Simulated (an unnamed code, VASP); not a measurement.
**NbC in VASP and in the unnamed code**

The input INCAR:

```
SYSTEM = NbC
  ALGO = Normal
  EDIFF = 1E-7
  EDIFFG = -0.01
  ENCUT = 600
  GGA = CA
  GGA_COMPAT = .FALSE.
  IBRION = 2
  ISIF = 3
  ISMEAR = 1
  LASPH = .TRUE.
  LCHARG = .FALSE.
  LREAL = .FALSE.
  LWAVE = .FALSE.
  NELM = 120
  NELMIN = 4
  NSW = 50
  PREC = Accurate
  SIGMA = 0.1
```

The input KPOINTS:

```
k-points
0
G
  11 11 11
  0 0 0
```

Contents of POSCAR:

```
NbC
1.0
    0.0000000000      2.2345500000      2.2345500000
    2.2345500000      0.0000000000      2.2345500000
    2.2345500000      2.2345500000      0.0000000000
Nb C
1 1
Direct
    0.0000000000      0.0000000000      0.0000000000
    0.5000000000      0.5000000000      0.5000000000
```

Input for the unnamed code:

```yaml
crystal:
  lattice:
    bravais: fcc
    a: 4.4691
  space_group: 225
  atoms:
    - { symbol: Nb, position: [0.0, 0.0, 0.0] }
    - { symbol: C, position: [0.5, 0.0, 0.0] }
  reduce_to_primitive: true
basis:
  ecutwfc: 517.016338673772
kpoints:
  mp_grid:
    grid: [11, 11, 11]
hamiltonian:
  xc: lda
  dispersion: none
scf:
  occupations:
    method: cold
relax:
  max_steps: 30
  cell: {}
```

Alike in both runs: task relaxation of cell and atoms; functional LDA; k mesh 11 × 11 × 11; no spin polarisation.

|  | VASP | unnamed code |
| --- | --- | --- |
| version | VASP 6.6.1 | unnamed code |
| potentials or method | VASP PAW LDA potentials, release 64 (Nb_sv, C), cutoff 600 eV | plane waves, PAW |
| occupations | methfessel-paxton of order 1, width 0.1 eV | cold |
| valence electrons in the cell | 17 | 17 |

```csv
,VASP,unnamed code,unnamed code less VASP
relaxed volume (Å³/atom),10.84,10.84,+0.002
relaxed length of the cell vector where the two differ most in proportion (Å),3.130,3.130,+0.0002
```

LDA's correlation is that of Perdew and Zunger in VASP and of Perdew and Wang (1992) in the unnamed code.

Cost of the runs:

- unnamed code: 4.6 s of wall time on 1 thread of an Arm Neoverse V1.

Each run was timed once on a host shared with other jobs, which can slow it. The unnamed code's time covers its whole relaxation, of 5 steps. The unnamed code was a development build.
